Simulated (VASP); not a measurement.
# Ge3N4 (P6_3/m) in VASP: relaxation of cell and atoms with PBE

Aim: the relaxation of cell and atoms of Ge3N4 with PBE.

All numbers are computed with VASP 6.6.1; they aren't measurements. Logs are shortened: lines on timing, memory, paths and dates and some standing lists are left out, and cuts for length are marked.

## Step 1: The cell of the first run

It takes space group P6_3/m (No. 176, hexagonal). The conventional cell has a = 7.791 Å, b = 7.791 Å, c = 2.977 Å, α = 90.00°, β = 90.00°, γ = 120.00°. Within 2.4 Å of Ge (site symmetry m) lie 4 N at 1.77 to 1.78 Å. Within 2.4 Å of N (site symmetry -6) lie 3 Ge at 1.77 Å. Within 2.4 Å of N (site symmetry m) lie 3 Ge at 1.78 Å.

## Step 2: Relaxation of cell and atoms, PBE

INCAR reads:

```
SYSTEM = Ge3N4
PREC = Accurate
ENCUT = 600
EDIFF = 1E-7
ISMEAR = -1
SIGMA = 0.02
LREAL = .False.
LASPH = .True.
NELM = 120
ALGO = Normal
ISIF = 3
LWAVE = .False.
LCHARG = .False.
GGA = PE
IBRION = 2
NSW = 80
EDIFFG = -0.005
GGA_COMPAT = .False.
NELMIN = 4
KPAR = 4
```

KPOINTS reads:

```
Automatic mesh
0
Gamma
  6 6 8
  0 0 0
```

POSCAR reads:

```
Ge3N4
1.0
    7.7912014400      0.0000000000      0.0000000000
   -3.8956007200      6.7473783700      0.0000000000
    0.0000000000      0.0000000000      2.9765085100
Ge N
6 8
Direct
    0.2310824300      0.8249461500      0.7500000000
    0.4061362800      0.2310824300      0.2500000000
    0.8249461500      0.5938637200      0.2500000000
    0.1750538500      0.4061362800      0.7500000000
    0.5938637200      0.7689175700      0.7500000000
    0.7689175700      0.1750538500      0.2500000000
    0.3333333300      0.6666666700      0.7500000000
    0.6666666700      0.3333333300      0.2500000000
    0.9691944900      0.6698534000      0.7500000000
    0.2993410900      0.9691944900      0.2500000000
    0.6698534000      0.7006589100      0.2500000000
    0.3301466000      0.2993410900      0.7500000000
    0.0308055100      0.3301466000      0.2500000000
    0.7006589100      0.0308055100      0.7500000000
```

Potentials or basis: VASP PAW PBE potentials, release 64 (Ge_d, N).

Command:

```sh
> cat potpaw_PBE.64/Ge_d/POTCAR potpaw_PBE.64/N/POTCAR > POTCAR
> mpirun -np 4 vasp_std > vasp.out
```

OUTCAR:

```text
SYSTEM = Ge3N4
   PREC = Accurate
   ENCUT = 600
   EDIFF = 1E-7
   ISMEAR = -1
   LREAL = .False.
   LASPH = .True.
   NELM = 120
   ISIF = 3
   GGA = PE
   IBRION = 2
   NSW = 80
   EDIFFG = -0.005
   NELMIN = 4

 ion  position               nearest neighbor table
   1  0.231  0.825  0.750-   7 1.77   9 1.78  10 1.78  10 1.78
   2  0.406  0.231  0.250-   8 1.77  10 1.78  12 1.78  12 1.78
   3  0.825  0.594  0.250-   8 1.77  11 1.78   9 1.78   9 1.78
   4  0.175  0.406  0.750-   7 1.77  12 1.78  13 1.78  13 1.78
   5  0.594  0.769  0.750-   7 1.77  14 1.78  11 1.78  11 1.78
   6  0.769  0.175  0.250-   8 1.77  13 1.78  14 1.78  14 1.78
   7  0.333  0.667  0.750-   1 1.77   4 1.77   5 1.77
   8  0.667  0.333  0.250-   6 1.77   3 1.77   2 1.77
   9  0.969  0.670  0.750-   1 1.78   3 1.78   3 1.78
  10  0.299  0.969  0.250-   2 1.78   1 1.78   1 1.78
  11  0.670  0.701  0.250-   3 1.78   5 1.78   5 1.78
  12  0.330  0.299  0.750-   4 1.78   2 1.78   2 1.78
  13  0.031  0.330  0.250-   6 1.78   4 1.78   4 1.78
  14  0.701  0.031  0.750-   5 1.78   6 1.78   6 1.78

  LATTYP: Found a hexagonal cell.
 ALAT       =     7.7912014400
 C/A-ratio  =     0.3820345980

  Lattice vectors:

 A1 = (   7.7912014400,   0.0000000000,   0.0000000000)
 A2 = (  -3.8956007200,   6.7473783700,   0.0000000000)
 A3 = (   0.0000000000,   0.0000000000,   2.9765085100)

Analysis of symmetry for initial positions (statically):
=====================================================================
 Subroutine PRICEL returns:
 Original cell was already a primitive cell.

 Routine SETGRP: Setting up the symmetry group for a
 hexagonal supercell.

 Subroutine GETGRP returns: Found 12 space group operations
 (whereof  6 operations were pure point group operations)
 out of a pool of 24 trial point group operations.

The static configuration has the point symmetry S_6 .
 The point group associated with its full space group is C_6h.

Analysis of symmetry for dynamics (positions and initial velocities):
=====================================================================
 Subroutine PRICEL returns:
 Original cell was already a primitive cell.

 Routine SETGRP: Setting up the symmetry group for a
 hexagonal supercell.

 Subroutine GETGRP returns: Found 12 space group operations
 (whereof  6 operations were pure point group operations)
 out of a pool of 24 trial point group operations.

The dynamic configuration has the point symmetry S_6 .
 The point group associated with its full space group is C_6h.

 Subroutine INISYM returns: Found 12 space group operations
 (whereof  6 operations are pure point group operations),
 and found     1 'primitive' translations

----------------------------------------------------------------------------------------

                                     Primitive cell

  volume of cell :     156.4756

  direct lattice vectors                    reciprocal lattice vectors
     7.791201440  0.000000000  0.000000000     0.128349910  0.074102855  0.000000000
    -3.895600720  6.747378370  0.000000000     0.000000000  0.148205710  0.000000000
     0.000000000  0.000000000  2.976508510     0.000000000  0.000000000  0.335964099

  length of vectors
     7.791201440  7.791201437  2.976508510     0.148205710  0.148205710  0.335964099

  position of ions in fractional coordinates (direct lattice)
     0.231082430  0.824946150  0.750000000
     0.406136280  0.231082430  0.250000000
     0.824946150  0.593863720  0.250000000
     0.175053850  0.406136280  0.750000000
     0.593863720  0.768917570  0.750000000
     0.768917570  0.175053850  0.250000000
     0.333333330  0.666666670  0.750000000
     0.666666670  0.333333330  0.250000000
     0.969194490  0.669853400  0.750000000
     0.299341090  0.969194490  0.250000000
     0.669853400  0.700658910  0.250000000
     0.330146600  0.299341090  0.750000000
     0.030805510  0.330146600  0.250000000
     0.700658910  0.030805510  0.750000000

  ion indices of the primitive-cell ions
   primitive index   ion index
                 1           1
                 2           2
                 3           3
                 4           4
                 5           5
                 6           6
                 7           7
                 8           8
                 9           9
                10          10
                11          11
                12          12
                13          13
                14          14

----------------------------------------------------------------------------------------

 KPOINTS: Automatic mesh

Automatic generation of k-mesh.
 Grid dimensions read from file:
 generate k-points for:    6    6    8

 Generating k-lattice:

  Cartesian coordinates                     Fractional coordinates (reciprocal lattice)
     0.021391652  0.012350476  0.000000000     0.166666667  0.000000000  0.000000000
     0.000000000  0.024700952  0.000000000     0.000000000  0.166666667  0.000000000
     0.000000000  0.000000000  0.041995512     0.000000000  0.000000000  0.125000000

  Length of vectors
     0.024700952  0.024700952  0.041995512

  Shift w.r.t. Gamma in fractional coordinates (k-lattice)
     0.000000000  0.000000000  0.000000000

 Subroutine IBZKPT returns following result:
 ===========================================

 Found     40 irreducible k-points:

 Following reciprocal coordinates:
            Coordinates               Weight
  0.000000  0.000000  0.000000      1.000000
  0.166667  0.000000  0.000000      6.000000
  0.333333  0.000000  0.000000      6.000000
  0.500000  0.000000  0.000000      3.000000
  0.166667  0.166667  0.000000      6.000000
  0.333333  0.166667  0.000000      6.000000
[... 16 lines left out ...]
 -0.333333  0.500000 -0.250000     12.000000
  0.333333  0.333333  0.250000      4.000000
 [... further k-points ...]
   k-points           NKPTS =     40   k-points in BZ     NKDIM =     40   number of bands    NBANDS=     74
   number of dos      NEDOS =    301   number of ions     NIONS =     14
   total plane-waves  NPLWV =  98304
   dimension x,y,z NGX =    64 NGY =   64 NGZ =   24
   dimension x,y,z NGXF=   128 NGYF=  128 NGZF=   48
   ions per type =               6   8
   NGX,Y,Z   is equivalent  to a cutoff of  13.66, 13.66, 13.40 a.u.
   NGXF,Y,Z  is equivalent  to a cutoff of  27.31, 27.31, 26.81 a.u.
 SYSTEM =  Ge3N4
   PREC   = accura    normal or accurate (medium, high low for compatibility)
   ISTART =      0    job   : 0-new  1-cont  2-samecut
   ICHARG =      2    charge: 1-file 2-atom 10-const
   ISPIN  =      1    spin polarized calculation?
   LNONCOLLINEAR =      F non collinear calculations
   LSORBIT =      F    spin-orbit coupling
   LASPH  =      T    aspherical Exc in radial PAW
   ENCUT  =  600.0 eV  44.10 Ry    6.64 a.u.  15.56 15.56  5.94*2*pi/ulx,y,z
   NELM   =    120;   NELMIN=  4; NELMDL= -5     # of ELM steps
   EDIFF  = 0.1E-06   stopping-criterion for ELM
   LREAL  =      F    real-space projection
   EDIFFG = -.5E-02   stopping-criterion for IOM
   NSW    =     80    number of steps for IOM
   IBRION =      2    ionic relax: 0-MD 1-quasi-New 2-CG
   NFREE  =      1    steps in history (QN), initial steepest desc. (CG)
   ISIF   =      3    stress and relaxation
   ISYM   =      2    0-nonsym 1-usesym 2-fastsym
   POTIM  = 0.5000    time-step for ionic-motion
   TEBEG  =    0.0;   TEEND  =   0.0 temperature during run
   PSTRESS=    0.0 pullay stress
   NELECT =     124.0000    total number of electrons
   NUPDOWN=      -1.0000    fix difference up-down
   EMIN   =  10.00;   EMAX   =-10.00  energy-range for DOS
   EFERMI =   0.00;   METHOD = LEGACY
   ISMEAR =    -1;   SIGMA  =   0.02  broadening in eV -4-tet -1-fermi 0-gaus
   EFERMI_NEDOS =   21; number of points for ismear=-14 and -15
   IALGO  =     38    algorithm
   IMIX   =      4    mixing-type and parameters
     AMIX     =   0.40;   BMIX     =  1.00
     AMIX_MAG =   1.60;   BMIX_MAG =  1.00
  volume/ion in A,a.u.               =      11.18        75.42
  Fermi-wavevector in a.u.,A,eV,Ry     =   1.514955  2.862851 31.226594  2.295090
  Thomas-Fermi vector in A             =   2.624544
   LORBIT       =      0    0 simple, 1 ext, 2 COOP (PROOUT), +10 PAW based schemes
   GGA     = PE    functional components
   LHFCALC =     F    Hartree Fock is set to
   AEXX    =    0.0000 exact exchange contribution
   IVDW    =     0    specifies the selected vdW correction
   LEPSILON=     F    determine dielectric tensor
   LRPA    =     F    only Hartree local field effects (RPA)
 conjugate gradient relaxation of ions
 non-spin polarized calculation
  energy-cutoff  :      600.00
  volume of cell :      156.48
 maximum number of plane-waves:      5256
 NGX is ok and might be reduce to    64

--------------------------------------- Ionic step        1  -------------------------------------------

 number of electron     124.0000017 magnetization

 Free energy of the ion-electron system (eV)
  ---------------------------------------------------
  ext. energy  EPLUGINS =         0.00000000
  ---------------------------------------------------
  free energy    TOTEN  =       -92.35224999 eV

  energy without entropy =      -92.35224999  energy(sigma->0) =      -92.35224999

------------------------ aborting loop because EDIFF is reached ----------------------------------------

  FORCE on cell =-STRESS in cart. coord.  units (eV):
  Direction    XX          YY          ZZ          XY          YZ          ZX
  --------------------------------------------------------------------------------------
  -------------------------------------------------------------------------------------
  Total       29.9365833     29.9365833     32.4613868      0.0000023      0.0000000      0.0000000
  in kB      306.5252028    306.5252026    332.3770478      0.0000238      0.0000000      0.0000000
  external PRESSURE =     315.1424844 kB  Pullay stress =       0.0000000 kB
[... 35 lines left out ...]
--------------------------------------- Ionic step        2  -------------------------------------------

 number of electron     124.0000090 magnetization

 E-fermi :   3.3438     XC(G=0):  -9.8777

 val. band max:        3.2919920881   @ k =   0.0000   0.0000   0.0000
 cond. band min:       3.6934377180   @ k =   0.1667   0.0000   0.0000
 fundamental gap:      0.4014456298
 Fermi energy:         3.3437932043

 k-point     1 :       0.0000    0.0000    0.0000
  band No.  band energies     occupation
      1     -21.4787      2.00000
      2     -21.4672      2.00000
      3     -21.4672      2.00000
      4     -21.4577      2.00000
      5     -21.4469      2.00000
      6     -21.4469      2.00000
[... 1837 lines left out ...]
     73       9.5769      0.00000
     74       9.5778      0.00000

 [... further k-points ...]
[... 5 lines left out ...]
  --------------------------------------------------------------------------------------
  -------------------------------------------------------------------------------------
  Total      -26.7064794    -26.7064794    -30.2299611     -0.0000006     -0.0000000      0.0000000
  in kB     -202.0947595   -202.0947593   -228.7578459     -0.0000045     -0.0000000      0.0000000
  external PRESSURE =    -210.9824549 kB  Pullay stress =       0.0000000 kB
[... 77 lines left out ...]
  FREE ENERGIE OF THE ION-ELECTRON SYSTEM (eV)
  ---------------------------------------------------
  free  energy   TOTEN  =       -94.2550065414 eV

  energy  without entropy=      -94.2550065414  energy(sigma->0) =      -94.25500654

[... ionic steps 4 to 24 ...]

--------------------------------------- Ionic step       25  -------------------------------------------

 number of electron     124.0000041 magnetization

------------------------ aborting loop because EDIFF is reached ----------------------------------------
[... 91 lines left out ...]
--------------------------------------- Ionic step       27  -------------------------------------------

 number of electron     124.0000041 magnetization

 Free energy of the ion-electron system (eV)
  ---------------------------------------------------
  ext. energy  EPLUGINS =         0.00000000
  ---------------------------------------------------
  free energy    TOTEN  =       -94.26490687 eV

  energy without entropy =      -94.26490687  energy(sigma->0) =      -94.26490687

 E-fermi :   5.2779     XC(G=0): -10.7153

 val. band max:        4.8303249243   @ k =   0.0000   0.0000   0.0000
 cond. band min:       6.6926914768   @ k =   0.0000   0.0000   0.0000
 fundamental gap:      1.8623665525
 Fermi energy:         5.2778961891

 k-point     1 :       0.0000    0.0000    0.0000
  band No.  band energies     occupation
      1     -19.6996      2.00000
      2     -19.6745      2.00000
      3     -19.6745      2.00000
      4     -19.6708      2.00000
      5     -19.6363      2.00000
      6     -19.6363      2.00000
[... 1837 lines left out ...]
     73      12.1313      0.00000
     74      12.1313      0.00000

 [... further k-points ...]
[... 5 lines left out ...]
  --------------------------------------------------------------------------------------
  -------------------------------------------------------------------------------------
  Total       -0.0259072     -0.0259072     -0.0265045      0.0000009      0.0000000      0.0000000
  in kB       -0.2334790     -0.2334790     -0.2388619      0.0000077      0.0000000      0.0000000
  external PRESSURE =      -0.2352733 kB  Pullay stress =       0.0000000 kB
[... 29 lines left out ...]
  FREE ENERGIE OF THE ION-ELECTRON SYSTEM (eV)
  ---------------------------------------------------
  free  energy   TOTEN  =       -94.2649068735 eV

  energy  without entropy=      -94.2649068735  energy(sigma->0) =      -94.26490687

 reached required accuracy - stopping structural energy minimisation
```

Wall time 66 min (4 MPI ranks of Oxide Virtual Turin-like, shared host); peak memory 0.57 GiB.

What came out:

| Quantity | Value |
| --- | --- |
| Free energy | -94.2649 eV |
| Relaxed volume | 12.70 Å³/atom |
| Relaxed cell | a = 8.123 Å, b = 8.123 Å, c = 3.111 Å, α = 90.00°, β = 90.00°, γ = 120.00° |
| Space group after relaxing (to 0.1 Å) | P6_3/m (No. 176) |
| Energy gained by relaxing | 136.6 meV/atom |
| Ionic steps | 27 |
| Pressure after relaxing | 0.0 GPa |
| Band gap on the k mesh | 1.86 eV |

Forces on the atoms (eV/Å):
```
Ge   0.002  0.001  0.000
Ge   0.000  0.002  0.000
Ge   0.002 -0.001  0.000
Ge  -0.002  0.001  0.000
Ge   0.000 -0.002  0.000
Ge  -0.002 -0.001  0.000
N    0.000  0.000  0.000
N    0.000  0.000  0.000
N    0.002  0.001  0.000
N    0.000  0.002  0.000
N    0.001 -0.001  0.000
N   -0.001  0.001  0.000
N   -0.002 -0.001  0.000
N    0.000 -0.002  0.000
```

The path:
```csv
step,energy change (eV),largest force (eV/Å),pressure (GPa),volume (Å³)
1,0.0000,0.3887,31.51,156.48
2,0.7306,0.2471,-21.10,211.73
3,-1.9028,0.0775,-0.90,178.93
4,-1.9051,0.0801,-0.15,178.20
5,-1.9048,0.0821,0.31,177.75
6,-1.9062,0.0689,0.30,177.74
7,-1.9065,0.0943,0.31,177.73
8,-1.9078,0.0657,0.03,177.98
9,-1.9085,0.0521,-0.39,178.36
10,-1.9096,0.0434,-0.32,178.26
11,-1.9105,0.0777,-0.18,178.06
12,-1.9114,0.0364,0.08,177.78
13,-1.9115,0.0247,0.28,177.57
14,-1.9116,0.0215,0.24,177.63
15,-1.9120,0.0295,0.08,177.76
16,-1.9120,0.0447,-0.02,177.84
17,-1.9124,0.0164,-0.12,177.92
18,-1.9124,0.0140,-0.17,177.96
19,-1.9126,0.0191,0.03,177.74
20,-1.9126,0.0181,0.01,177.75
21,-1.9126,0.0065,0.04,177.73
22,-1.9126,0.0074,0.04,177.72
23,-1.9127,0.0066,-0.02,177.78
24,-1.9127,0.0059,0.01,177.77
25,-1.9127,0.0063,-0.02,177.78
26,-1.9127,0.0061,-0.01,177.77
27,-1.9127,0.0021,-0.02,177.78
```

Final structure:
```xyz
14
Lattice="8.1228 0.0000 0.0000 -4.0614 7.0346 0.0000 0.0000 0.0000 3.1113" Properties=species:S:1:pos:R:3 pbc="T T T"
Ge   -1.4564    5.8311    2.3335
Ge    2.3447    1.6542    0.7778
Ge    4.3216    4.1768    0.7778
Ge   -0.2602    2.8577    2.3335
Ge    1.7167    5.3803    2.3335
Ge    5.5178    1.2035    0.7778
N     0.0000    4.6897    2.3335
N     4.0614    2.3449    0.7778
N     5.1788    4.7100    2.3335
N    -1.4896    6.8400    0.7778
N     2.6070    4.9046    0.7778
N     1.4544    2.1300    2.3335
N    -1.1174    2.3245    0.7778
N     5.5510    0.1945    2.3335
```

Levels at points of the mesh, in eV from the valence-band top:
| k point | band 58 | band 59 | band 60 | band 61 | band 62 | band 63 | band 64 | band 65 | band 66 | band 67 |
| --- | --- | --- | --- | --- | --- | --- | --- | --- | --- | --- |
| (0.00, 0.00, 0.00) | -0.86 | -0.86 | -0.44 | -0.22 | 0.00 | 1.86 | 3.27 | 3.27 | 3.55 | 3.77 |
| (0.50, 0.00, 0.00) | -1.17 | -1.07 | -0.51 | -0.11 | -0.05 | 3.02 | 3.23 | 3.71 | 3.76 | 3.91 |
| (0.00, 0.00, 0.50) | -1.17 | -1.17 | -1.17 | -1.16 | -1.16 | 4.24 | 4.24 | 4.24 | 4.24 | 5.64 |
| (0.50, 0.00, 0.50) | -1.44 | -1.10 | -1.10 | -0.85 | -0.85 | 3.72 | 3.72 | 4.87 | 4.87 | 5.84 |
